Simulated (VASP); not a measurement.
# WSe2 in VASP: single point with PBE

Aim: the single point of WSe2 with PBE.

Everything below comes from runs of VASP 6.6.1. Logs are shortened: lines on timing, memory, paths and dates and some standing lists are left out, and cuts for length are marked.

**1. The cell of the first run**

The typed cell holds 6 atoms: a = 3.250 Å, b = 3.250 Å, c = 12.826 Å, α = 90.00°, β = 90.00°, γ = 120.00°.

**2. Single point, PBE**

The input, INCAR:

```
SYSTEM = WSe2
ALGO     = Normal         ! electronic algorithm
EDIFF    = 1E-6           ! SCF threshold, eV
ENCUT    = 500            ! plane-wave cutoff, eV
GGA      = PE             ! functional
GGA_COMPAT= .FALSE.      
ISIF     = 2              ! what is computed and relaxed
ISMEAR   = -1             ! smearing method
LASPH    = .TRUE.         ! aspherical terms in the spheres
LCHARG   = .FALSE.        ! write CHGCAR
LREAL    = .FALSE.        ! projectors in reciprocal space
LWAVE    = .FALSE.        ! write WAVECAR
NBANDS   = 35             ! bands
NELM     = 120            ! most SCF steps
PREC     = Accurate       ! precision mode
SIGMA    = 0.01           ! smearing width, eV
```

The input, KPOINTS:

```
k-points
0
G
  3 3 1
  0 0 0
```

The input, POSCAR:

```
WSe2
1.0
    3.2499273810      0.0000000287      0.0000000000
   -1.6249637154      2.8145196581      0.0000000000
    0.0000000000      0.0000000000     12.8261208300
W Se
2 4
Direct
    0.6659679265      0.3340320735      0.7500000000
    0.3340320735      0.6659679265      0.2500000000
    0.3338371764      0.6659531388      0.8825710130
    0.6659531388      0.3338371764      0.3825710130
    0.3340468612      0.6661628236      0.6174289870
    0.6661628236      0.3340468612      0.1174289870
```

Potentials or basis: VASP PAW PBE potentials, release 64 (W_sv, Se).

Run with:

```console
$ cat potpaw_PBE.64/W_sv/POTCAR potpaw_PBE.64/Se/POTCAR > POTCAR
$ mpirun -np 1 vasp_std > vasp.out
```

OUTCAR:

```text
SYSTEM = WSe2
   EDIFF = 1E-6
   ENCUT = 500
   GGA = PE
   ISIF = 2
   ISMEAR = -1
   LASPH = .TRUE.
   LREAL = .FALSE.
   NELM = 120
   PREC = Accurate

 ion  position               nearest neighbor table
   1  0.666  0.334  0.750-   3 2.53   5 2.53   3 2.53   5 2.53   5 2.54   3 2.54
   2  0.334  0.666  0.250-   6 2.53   4 2.53   6 2.53   4 2.53   4 2.54   6 2.54
   3  0.334  0.666  0.883-   1 2.53   1 2.53   1 2.54
   4  0.666  0.334  0.383-   2 2.53   2 2.53   2 2.54
   5  0.334  0.666  0.617-   1 2.53   1 2.53   1 2.54
   6  0.666  0.334  0.117-   2 2.53   2 2.53   2 2.54

  LATTYP: Found a hexagonal cell.
 ALAT       =     3.2499273810
 C/A-ratio  =     3.9465869007

  Lattice vectors:

 A1 = (   3.2499273810,   0.0000000287,   0.0000000000)
 A2 = (  -1.6249637154,   2.8145196581,   0.0000000000)
 A3 = (   0.0000000000,   0.0000000000,  12.8261208300)

Analysis of symmetry for initial positions (statically):
=====================================================================
 Subroutine PRICEL returns:
 Original cell was already a primitive cell.

 Routine SETGRP: Setting up the symmetry group for a
 hexagonal supercell.

 Subroutine GETGRP returns: Found  4 space group operations
 (whereof  2 operations were pure point group operations)
 out of a pool of 24 trial point group operations.

The static configuration has the point symmetry S_2 .
 The point group associated with its full space group is C_2h.

Analysis of symmetry for dynamics (positions and initial velocities):
=====================================================================
 Subroutine PRICEL returns:
 Original cell was already a primitive cell.

 Routine SETGRP: Setting up the symmetry group for a
 hexagonal supercell.

 Subroutine GETGRP returns: Found  4 space group operations
 (whereof  2 operations were pure point group operations)
 out of a pool of 24 trial point group operations.

The dynamic configuration has the point symmetry S_2 .
 The point group associated with its full space group is C_2h.

 Subroutine INISYM returns: Found  4 space group operations
 (whereof  2 operations are pure point group operations),
 and found     1 'primitive' translations

----------------------------------------------------------------------------------------

                                     Primitive cell

  volume of cell :     117.3203

  direct lattice vectors                    reciprocal lattice vectors
     3.249927381  0.000000029  0.000000000     0.307699181  0.177650209  0.000000000
    -1.624963715  2.814519658  0.000000000    -0.000000003  0.355300412  0.000000000
     0.000000000  0.000000000 12.826120830     0.000000000  0.000000000  0.077965896

  length of vectors
     3.249927381  3.249927381 12.826120830     0.355300412  0.355300412  0.077965896

  position of ions in fractional coordinates (direct lattice)
     0.665967927  0.334032073  0.750000000
     0.334032073  0.665967927  0.250000000
     0.333837176  0.665953139  0.882571013
     0.665953139  0.333837176  0.382571013
     0.334046861  0.666162824  0.617428987
     0.666162824  0.334046861  0.117428987

  ion indices of the primitive-cell ions
   primitive index   ion index
                 1           1
                 2           2
                 3           3
                 4           4
                 5           5
                 6           6

----------------------------------------------------------------------------------------

 KPOINTS: k-points

Automatic generation of k-mesh.
 Grid dimensions read from file:
 generate k-points for:    3    3    1

 Generating k-lattice:

  Cartesian coordinates                     Fractional coordinates (reciprocal lattice)
     0.102566394  0.059216736  0.000000000     0.333333333  0.000000000  0.000000000
    -0.000000001  0.118433471  0.000000000     0.000000000  0.333333333  0.000000000
     0.000000000  0.000000000  0.077965896     0.000000000  0.000000000  1.000000000

  Length of vectors
     0.118433471  0.118433471  0.077965896

  Shift w.r.t. Gamma in fractional coordinates (k-lattice)
     0.000000000  0.000000000  0.000000000

 Subroutine IBZKPT returns following result:
 ===========================================

 Found      4 irreducible k-points:

 Following reciprocal coordinates:
            Coordinates               Weight
  0.000000  0.000000  0.000000      1.000000
  0.333333 -0.000000  0.000000      4.000000
 -0.333333  0.333333  0.000000      2.000000
  0.333333  0.333333  0.000000      2.000000
   k-points           NKPTS =      4   k-points in BZ     NKDIM =      4   number of bands    NBANDS=     35
   number of dos      NEDOS =    301   number of ions     NIONS =      6
   total plane-waves  NPLWV =  55296
   dimension x,y,z NGX =    24 NGY =   24 NGZ =   96
   dimension x,y,z NGXF=    48 NGYF=   48 NGZF=  192
   ions per type =               2   4
   NGX,Y,Z   is equivalent  to a cutoff of  12.28, 12.28, 12.44 a.u.
   NGXF,Y,Z  is equivalent  to a cutoff of  24.55, 24.55, 24.89 a.u.
 SYSTEM =  WSe2
   PREC   = accura    normal or accurate (medium, high low for compatibility)
   ISTART =      0    job   : 0-new  1-cont  2-samecut
   ICHARG =      2    charge: 1-file 2-atom 10-const
   ISPIN  =      1    spin polarized calculation?
   LNONCOLLINEAR =      F non collinear calculations
   LSORBIT =      F    spin-orbit coupling
   LASPH  =      T    aspherical Exc in radial PAW
   ENCUT  =  500.0 eV  36.75 Ry    6.06 a.u.   5.93  5.93 23.38*2*pi/ulx,y,z
   NELM   =    120;   NELMIN=  2; NELMDL= -5     # of ELM steps
   EDIFF  = 0.1E-05   stopping-criterion for ELM
   LREAL  =      F    real-space projection
   EDIFFG = 0.1E-04   stopping-criterion for IOM
   NSW    =      0    number of steps for IOM
   IBRION =     -1    ionic relax: 0-MD 1-quasi-New 2-CG
   NFREE  =      0    steps in history (QN), initial steepest desc. (CG)
   ISIF   =      2    stress and relaxation
   ISYM   =      2    0-nonsym 1-usesym 2-fastsym
   POTIM  = 0.5000    time-step for ionic-motion
   TEBEG  =    0.0;   TEEND  =   0.0 temperature during run
   PSTRESS=    0.0 pullay stress
   NELECT =      52.0000    total number of electrons
   NUPDOWN=      -1.0000    fix difference up-down
   EMIN   =  10.00;   EMAX   =-10.00  energy-range for DOS
   EFERMI =   0.00;   METHOD = LEGACY
   ISMEAR =    -1;   SIGMA  =   0.01  broadening in eV -4-tet -1-fermi 0-gaus
   EFERMI_NEDOS =   21; number of points for ismear=-14 and -15
   IALGO  =     38    algorithm
   IMIX   =      4    mixing-type and parameters
     AMIX     =   0.40;   BMIX     =  1.00
     AMIX_MAG =   1.60;   BMIX_MAG =  1.00
  volume/ion in A,a.u.               =      19.55       131.95
  Fermi-wavevector in a.u.,A,eV,Ry     =   1.248202  2.358760 21.197987  1.558008
  Thomas-Fermi vector in A             =   2.382299
   LORBIT       =      0    0 simple, 1 ext, 2 COOP (PROOUT), +10 PAW based schemes
   GGA     = PE    functional components
   LHFCALC =     F    Hartree Fock is set to
   AEXX    =    0.0000 exact exchange contribution
   IVDW    =     0    specifies the selected vdW correction
   LEPSILON=     F    determine dielectric tensor
   LRPA    =     F    only Hartree local field effects (RPA)
 non-spin polarized calculation
  energy-cutoff  :      500.00
  volume of cell :      117.32
 maximum number of plane-waves:      3000
   NGX = 11   NGY = 11   NGZ = 47

 number of electron      52.0000000 magnetization

 Free energy of the ion-electron system (eV)
  ---------------------------------------------------
  ext. energy  EPLUGINS =         0.00000000
  ---------------------------------------------------
  free energy    TOTEN  =       -42.82389366 eV

  energy without entropy =      -42.82389366  energy(sigma->0) =      -42.82389366

 E-fermi :   6.8636     XC(G=0): -10.9793

 val. band max:        6.6358999046   @ k =   0.0000   0.0000   0.0000
 cond. band min:       8.2090457409   @ k =   0.3333  -0.0000   0.0000
 fundamental gap:      1.5731458363
 Fermi energy:         6.8636374927

 k-point     1 :       0.0000    0.0000    0.0000
  band No.  band energies     occupation
      1     -67.4738      2.00000
      2     -67.4737      2.00000
      3     -31.8104      2.00000
      4     -31.8104      2.00000
      5     -31.5584      2.00000
      6     -31.5584      2.00000
[... 27 lines left out ...]
     34       9.7228      0.00000
     35      11.4338      0.00000

 k-point     2 :       0.3333   -0.0000    0.0000
  band No.  band energies     occupation
      1     -67.4645      2.00000
      2     -67.4645      2.00000
      3     -31.7723      2.00000
      4     -31.7723      2.00000
      5     -31.7553      2.00000
      6     -31.7552      2.00000
[... 27 lines left out ...]
     34      10.9375      0.00000
     35      12.1005      0.00000

 k-point     3 :      -0.3333    0.3333    0.0000
  band No.  band energies     occupation
      1     -67.4645      2.00000
      2     -67.4645      2.00000
      3     -31.7721      2.00000
      4     -31.7721      2.00000
      5     -31.7567      2.00000
      6     -31.7567      2.00000
[... 27 lines left out ...]
     34      10.9195      0.00000
     35      12.0867      0.00000

 k-point     4 :       0.3333    0.3333    0.0000
  band No.  band energies     occupation
      1     -67.4599      2.00000
      2     -67.4599      2.00000
      3     -31.7537      2.00000
      4     -31.7537      2.00000
      5     -31.7531      2.00000
      6     -31.7531      2.00000
[... 27 lines left out ...]
     34      11.4747      0.00000
     35      12.1521      0.00000

------------------------ aborting loop because EDIFF is reached ----------------------------------------

  FORCE on cell =-STRESS in cart. coord.  units (eV):
  Direction    XX          YY          ZZ          XY          YZ          ZX
  --------------------------------------------------------------------------------------
  -------------------------------------------------------------------------------------
  Total        5.3416044      5.2328473      2.3142673     -0.0941865      0.0169943      0.0098116
  in kB       72.9472685     71.4620335     31.6046381     -1.2862512      0.2320814      0.1339919
  external PRESSURE =      58.6713134 kB  Pullay stress =       0.0000000 kB

 VOLUME and BASIS-vectors are now :
 -----------------------------------------------------------------------------
  energy-cutoff  :      500.00
  volume of cell :      117.32
      direct lattice vectors                 reciprocal lattice vectors
     3.249927381  0.000000029  0.000000000     0.307699181  0.177650209  0.000000000
    -1.624963715  2.814519658  0.000000000    -0.000000003  0.355300412  0.000000000
     0.000000000  0.000000000 12.826120830     0.000000000  0.000000000  0.077965896

 POSITION                                       TOTAL-FORCE (eV/Angst)
 -----------------------------------------------------------------------------------
      1.62156      0.94014      9.61959         0.130658     -0.075435      0.000000
      0.00341      1.87438      3.20653        -0.130658      0.075435      0.000000
      0.00280      1.87434     11.31996        -0.064002      0.040462     -0.399319
      1.62183      0.93959      4.90690         0.067043     -0.035196     -0.399319
      0.00314      1.87493      7.91922        -0.067043      0.035196      0.399319
      1.62217      0.94018      1.50616         0.064002     -0.040462      0.399319
 -----------------------------------------------------------------------------------
    total drift:                                0.000000     -0.000000      0.000000

  FREE ENERGIE OF THE ION-ELECTRON SYSTEM (eV)
  ---------------------------------------------------
  free  energy   TOTEN  =       -42.8238936554 eV

  energy  without entropy=      -42.8238936554  energy(sigma->0) =      -42.82389366
```

Wall time 18 s (1 thread of Intel Xeon 8481C, shared host); peak memory 0.22 GiB.

What came out:

```
Free energy            : -42.8239 eV
Pressure               : 5.9 GPa
Largest force          : 0.406 eV/Å
Band gap on the k mesh : 1.57 eV (least direct gap 1.67 eV)
```

Forces in eV/Å, atoms in the order of the input:
```
W    0.131 -0.075  0.000
W   -0.131  0.075  0.000
Se  -0.064  0.040 -0.399
Se   0.067 -0.035 -0.399
Se  -0.067  0.035  0.399
Se   0.064 -0.040  0.399
```

Caveat: the k points lie up to 0.74 Å⁻¹ apart; spin-orbit coupling is left out, which moves the levels of the heavy elements. A k mesh can miss the band edges.
